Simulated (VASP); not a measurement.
# RaSe (P-6m2) in VASP: a series of runs, part 2 of 3

VASP 6.6.1.

### 5 Single point, PBEsol

This run uses another cell than the first one, of 37.83 Å³/atom.

INCAR

```
SYSTEM = RaSe
PREC = Accurate ; ENCUT = 520
EDIFF = 1E-6 ; ISMEAR = 0
SIGMA = 0.05 ; LREAL = .False.
LASPH = .True. ; NELM = 100
ALGO = Normal ; ISIF = 2
LWAVE = .False. ; LCHARG = .False.
GGA = PS ; NBANDS = 15
```

KPOINTS

```
regular mesh
0
Gamma
  6 6 6
  0 0 0
```

POSCAR

```
RaSe
1.0
    4.5759214762      0.0000000000      0.0000000000
   -2.2879607381      3.9628642441      0.0000000000
    0.0000000000      0.0000000000      4.1724004898
Ra Se
1 1
Direct
    0.0000000000      0.0000000000      0.0000000000
    0.6666666667      0.3333333333      0.5000000000
```

Potentials or basis: VASP PAW PBE potentials, release 64 (Ra_sv, Se).

On the command line:

```console
$ cat potpaw_PBE.64/Ra_sv/POTCAR potpaw_PBE.64/Se/POTCAR > POTCAR
$ mpirun -np 1 vasp_std > vasp.out
```

OUTCAR:

```text
SYSTEM = RaSe
   PREC = Accurate
   ENCUT = 520
   EDIFF = 1E-6
   ISMEAR = 0
   LREAL = .False.
   LASPH = .True.
   NELM = 100
   ISIF = 2
   GGA = PS

 ion  position               nearest neighbor table
   1  0.000  0.000  0.000-
   2  0.667  0.333  0.500-

  LATTYP: Found a hexagonal cell.
 ALAT       =     4.5759214762
 C/A-ratio  =     0.9118164530

  Lattice vectors:

 A1 = (   4.5759214762,   0.0000000000,   0.0000000000)
[... 618 lines left out ...]

------------------------ aborting loop because EDIFF is reached ----------------------------------------

  FORCE on cell =-STRESS in cart. coord.  units (eV):
  Direction    XX          YY          ZZ          XY          YZ          ZX
  --------------------------------------------------------------------------------------
  -------------------------------------------------------------------------------------
  Total       -0.0038744     -0.0038744      0.0602067      0.0000000      0.0000000     -0.0000000
  in kB       -0.0820436     -0.0820436      1.2749152      0.0000000      0.0000000     -0.0000000
  external PRESSURE =       0.3702760 kB  Pullay stress =       0.0000000 kB

 VOLUME and BASIS-vectors are now :
 -----------------------------------------------------------------------------
  energy-cutoff  :      520.00
  volume of cell :       75.66
      direct lattice vectors                 reciprocal lattice vectors
     4.575921476  0.000000000  0.000000000     0.218535219  0.126171367  0.000000000
    -2.287960738  3.962864244  0.000000000     0.000000000  0.252342735  0.000000000
     0.000000000  0.000000000  4.172400490     0.000000000  0.000000000  0.239670186

 POSITION                                       TOTAL-FORCE (eV/Angst)
 -----------------------------------------------------------------------------------
      0.00000      0.00000      0.00000         0.000000      0.000000      0.000000
      2.28796      1.32095      2.08620        -0.000000      0.000000      0.000000
 -----------------------------------------------------------------------------------
    total drift:                               -0.000000      0.000000      0.000000

  FREE ENERGIE OF THE ION-ELECTRON SYSTEM (eV)
  ---------------------------------------------------
  free  energy   TOTEN  =        -9.0316350659 eV

  energy  without entropy=       -9.0316350659  energy(sigma->0) =       -9.03163507
```

Wall time 14 s (1 thread of Intel Xeon 6975P-C (Granite Rapids), shared host); peak memory 0.22 GiB.

Results:

| Quantity | Value |
| --- | --- |
| Free energy | -9.0316 eV |
| Pressure | 0.0 GPa |
| Band gap on the k mesh | 1.61 eV |

Stress tensor (GPa, compression positive):
```
-0.01  0.00  0.00
 0.00 -0.01  0.00
 0.00  0.00  0.13
```

Caveat: the PAW data sets were made with another functional, which shifts forces and pressure a little; spin-orbit coupling is left out, which moves the levels of the heavy elements. A k mesh can miss the band edges.

### 6 Single point, PBEsol (41.24 Å³/atom)

This run uses another cell than the first one, of 41.24 Å³/atom.

Changes to INCAR since step 5:

```diff
@@ -5,3 +5,3 @@
 LASPH = .True. ; NELM = 100
-ALGO = Normal ; ISIF = 2
+ALGO = Fast ; ISIF = 2
 LWAVE = .False. ; LCHARG = .False.
```

KPOINTS

```
regular mesh
0
Gamma
  6 6 4
  0 0 0
```

POSCAR

```
RaSe
1.0
    4.7294123021      0.0000000000      0.0000000000
   -2.3647061511      4.0957911986      0.0000000000
    0.0000000000      0.0000000000      4.2582695540
Ra Se
1 1
Direct
    0.0000000000      0.0000000000      0.0000000000
    0.6666666667      0.3333333333      0.5000000000
```

Potentials or basis: VASP PAW PBE potentials, release 64 (Ra_sv, Se).

On the command line:

```console
$ cat potpaw_PBE.64/Ra_sv/POTCAR potpaw_PBE.64/Se/POTCAR > POTCAR
$ mpirun -np 1 vasp_std > vasp.out
```

OUTCAR:

```text
SYSTEM = RaSe
   PREC = Accurate
   ENCUT = 520
   EDIFF = 1E-6
   ISMEAR = 0
   LREAL = .False.
   LASPH = .True.
   NELM = 100
   ISIF = 2
   GGA = PS

 ion  position               nearest neighbor table
   1  0.000  0.000  0.000-
   2  0.667  0.333  0.500-

  LATTYP: Found a hexagonal cell.
 ALAT       =     4.7294123021
 C/A-ratio  =     0.9003802760

  Lattice vectors:

 A1 = (   4.7294123021,   0.0000000000,   0.0000000000)
 A2 = (  -2.3647061511,   4.0957911986,   0.0000000000)
 A3 = (   0.0000000000,   0.0000000000,   4.2582695540)

Analysis of symmetry for initial positions (statically):
=====================================================================
 Subroutine PRICEL returns:
 Original cell was already a primitive cell.

 Routine SETGRP: Setting up the symmetry group for a
 hexagonal supercell.

 Subroutine GETGRP returns: Found 12 space group operations
 (whereof 12 operations were pure point group operations)
 out of a pool of 24 trial point group operations.

The static configuration has the point symmetry D_3h.

Analysis of symmetry for dynamics (positions and initial velocities):
=====================================================================
 Subroutine PRICEL returns:
 Original cell was already a primitive cell.

 Routine SETGRP: Setting up the symmetry group for a
 hexagonal supercell.

 Subroutine GETGRP returns: Found 12 space group operations
 (whereof 12 operations were pure point group operations)
 out of a pool of 24 trial point group operations.

The dynamic configuration has the point symmetry D_3h.

 Subroutine INISYM returns: Found 12 space group operations
 (whereof 12 operations are pure point group operations),
 and found     1 'primitive' translations

----------------------------------------------------------------------------------------

                                     Primitive cell

  volume of cell :      82.4856

  direct lattice vectors                    reciprocal lattice vectors
     4.729412302  0.000000000  0.000000000     0.211442762  0.122076536  0.000000000
    -2.364706151  4.095791199  0.000000000     0.000000000  0.244153071  0.000000000
     0.000000000  0.000000000  4.258269554     0.000000000  0.000000000  0.234837177

  length of vectors
     4.729412302  4.729412302  4.258269554     0.244153071  0.244153071  0.234837177

  position of ions in fractional coordinates (direct lattice)
     0.000000000  0.000000000  0.000000000
     0.666666667  0.333333333  0.500000000

  ion indices of the primitive-cell ions
   primitive index   ion index
                 1           1
                 2           2

----------------------------------------------------------------------------------------

 KPOINTS: regular mesh

Automatic generation of k-mesh.
 Grid dimensions read from file:
 generate k-points for:    6    6    4

 Generating k-lattice:

  Cartesian coordinates                     Fractional coordinates (reciprocal lattice)
     0.035240460  0.020346089  0.000000000     0.166666667 -0.000000000  0.000000000
     0.000000000  0.040692179  0.000000000     0.000000000  0.166666667  0.000000000
     0.000000000  0.000000000  0.058709294     0.000000000  0.000000000  0.250000000

  Length of vectors
     0.040692179  0.040692179  0.058709294
[... 33 lines left out ...]
   number of dos      NEDOS =    301   number of ions     NIONS =      2
   total plane-waves  NPLWV =  41472
   dimension x,y,z NGX =    36 NGY =   36 NGZ =   32
   dimension x,y,z NGXF=    72 NGYF=   72 NGZF=   64
   ions per type =               1   1
   NGX,Y,Z   is equivalent  to a cutoff of  12.65, 12.65, 12.49 a.u.
   NGXF,Y,Z  is equivalent  to a cutoff of  25.31, 25.31, 24.99 a.u.
 SYSTEM =  RaSe
   PREC   = accura    normal or accurate (medium, high low for compatibility)
   ISTART =      0    job   : 0-new  1-cont  2-samecut
   ICHARG =      2    charge: 1-file 2-atom 10-const
   ISPIN  =      1    spin polarized calculation?
   LNONCOLLINEAR =      F non collinear calculations
   LSORBIT =      F    spin-orbit coupling
   LASPH  =      T    aspherical Exc in radial PAW
   ENCUT  =  520.0 eV  38.22 Ry    6.18 a.u.   8.79  8.79  7.92*2*pi/ulx,y,z
   NELM   =    100;   NELMIN=  2; NELMDL= -5     # of ELM steps
   EDIFF  = 0.1E-05   stopping-criterion for ELM
   LREAL  =      F    real-space projection
   EDIFFG = 0.1E-04   stopping-criterion for IOM
   NSW    =      0    number of steps for IOM
   IBRION =     -1    ionic relax: 0-MD 1-quasi-New 2-CG
   NFREE  =      0    steps in history (QN), initial steepest desc. (CG)
   ISIF   =      2    stress and relaxation
   ISYM   =      2    0-nonsym 1-usesym 2-fastsym
   POTIM  = 0.5000    time-step for ionic-motion
   TEBEG  =    0.0;   TEEND  =   0.0 temperature during run
   PSTRESS=    0.0 pullay stress
   NELECT =      16.0000    total number of electrons
   NUPDOWN=      -1.0000    fix difference up-down
   EMIN   =  10.00;   EMAX   =-10.00  energy-range for DOS
   EFERMI =   0.00;   METHOD = LEGACY
   ISMEAR =     0;   SIGMA  =   0.05  broadening in eV -4-tet -1-fermi 0-gaus
   EFERMI_NEDOS =   21; number of points for ismear=-14 and -15
   IALGO  =     68    algorithm
   IMIX   =      4    mixing-type and parameters
     AMIX     =   0.40;   BMIX     =  1.00
     AMIX_MAG =   1.60;   BMIX_MAG =  1.00
  volume/ion in A,a.u.               =      41.24       278.32
  Fermi-wavevector in a.u.,A,eV,Ry     =   0.947666  1.790830 12.219004  0.898071
  Thomas-Fermi vector in A             =   2.075781
   LORBIT       =      0    0 simple, 1 ext, 2 COOP (PROOUT), +10 PAW based schemes
   GGA     = PS    functional components
   LHFCALC =     F    Hartree Fock is set to
   AEXX    =    0.0000 exact exchange contribution
   IVDW    =     0    specifies the selected vdW correction
   LEPSILON=     F    determine dielectric tensor
   LRPA    =     F    only Hartree local field effects (RPA)
 non-spin polarized calculation
 RMM-DIIS sequential band-by-band and
 Gauss-broadening in eV      SIGMA  =   0.05
  energy-cutoff  :      520.00
  volume of cell :       82.49
 maximum number of plane-waves:      2236
 NGX is ok and might be reduce to    36
   NGX = 17   NGY = 17   NGZ = 15

 number of electron      16.0000000 magnetization

 Free energy of the ion-electron system (eV)
  ---------------------------------------------------
  ext. energy  EPLUGINS =         0.00000000
  ---------------------------------------------------
  free energy    TOTEN  =        -8.97128496 eV

  energy without entropy =       -8.97128496  energy(sigma->0) =       -8.97128496

 E-fermi :   2.2537     XC(G=0):  -8.4286

 val. band max:        1.9756494717   @ k =   0.0000   0.0000   0.0000
 cond. band min:       3.4763014605   @ k =   0.0000   0.0000   0.0000
 fundamental gap:      1.5006519888
 Fermi energy:         2.2537296070

 k-point     1 :       0.0000    0.0000    0.0000
  band No.  band energies     occupation
      1     -27.0471      2.00000
      2      -9.0545      2.00000
      3      -8.6779      2.00000
      4      -8.6779      2.00000
      5      -8.5304      2.00000
      6       1.2376      2.00000
      7       1.2376      2.00000
      8       1.9756      2.00000
      9       3.4763      0.00000
     10       4.0963      0.00000
     11       7.1713      0.00000
     12       7.1713      0.00000
     13       8.4011      0.00000
     14       8.4011      0.00000
[... 347 lines left out ...]
      2      -9.1116      2.00000
      3      -8.9089      2.00000
      4      -8.8352      2.00000
      5      -8.8169      2.00000
      6       0.1156      2.00000
      7       0.6559      2.00000
      8       1.6319      2.00000
      9       5.7095      0.00000
     10       6.7230      0.00000
     11       6.9182      0.00000
     12       7.9064      0.00000
     13       9.5488      0.00000
     14       9.6546      0.00000
     15      10.2977      0.00000

------------------------ aborting loop because EDIFF is reached ----------------------------------------

  FORCE on cell =-STRESS in cart. coord.  units (eV):
  Direction    XX          YY          ZZ          XY          YZ          ZX
  --------------------------------------------------------------------------------------
  -------------------------------------------------------------------------------------
  Total       -1.3133287     -1.3133287     -1.1384712      0.0000000     -0.0000000      0.0000000
  in kB      -25.5097316    -25.5097316    -22.1133486      0.0000000     -0.0000000      0.0000000
  external PRESSURE =     -24.3776039 kB  Pullay stress =       0.0000000 kB

 VOLUME and BASIS-vectors are now :
 -----------------------------------------------------------------------------
  energy-cutoff  :      520.00
  volume of cell :       82.49
      direct lattice vectors                 reciprocal lattice vectors
     4.729412302  0.000000000  0.000000000     0.211442762  0.122076536  0.000000000
    -2.364706151  4.095791199  0.000000000     0.000000000  0.244153071  0.000000000
     0.000000000  0.000000000  4.258269554     0.000000000  0.000000000  0.234837177

 POSITION                                       TOTAL-FORCE (eV/Angst)
 -----------------------------------------------------------------------------------
      0.00000      0.00000      0.00000        -0.000000     -0.000000      0.000000
      2.36471      1.36526      2.12913         0.000000      0.000000      0.000000
 -----------------------------------------------------------------------------------
    total drift:                               -0.000000      0.000000      0.000000

  FREE ENERGIE OF THE ION-ELECTRON SYSTEM (eV)
  ---------------------------------------------------
  free  energy   TOTEN  =        -8.9712849585 eV

  energy  without entropy=       -8.9712849585  energy(sigma->0) =       -8.97128496
```

stdout:

```text
POSCAR found type information on POSCAR RaSe
 POSCAR found :  2 types and       2 ions
 scaLAPACK will be used
 -----------------------------------------------------------------------------
|                                                                             |
|                                                                             |
|     You enforced a specific xc type in the INCAR file but a different       |
|     I HOPE YOU KNOW WHAT YOU ARE DOING!                                     |
|                                                                             |
 -----------------------------------------------------------------------------

 LDA part: xc-table for (Slater+PW92), standard interpolation
 POSCAR, INCAR and KPOINTS ok, starting setup
 FFT: planning ... GRIDC
 FFT: planning ... GRID_SOFT
 FFT: planning ... GRID
 WAVECAR not read
 entering main loop
```

Run time: 13 s. Hardware: 1 thread of Intel Xeon 6975P-C (Granite Rapids), shared host; peak memory 0.21 GiB.

What came out:

```
Free energy            : -8.9713 eV
Pressure               : -2.4 GPa
Band gap on the k mesh : 1.50 eV
```

Caveat: the PAW data sets were made with another functional, which shifts forces and pressure a little; spin-orbit coupling is left out, which moves the levels of the heavy elements.

(Continued in part 3 of 3.)
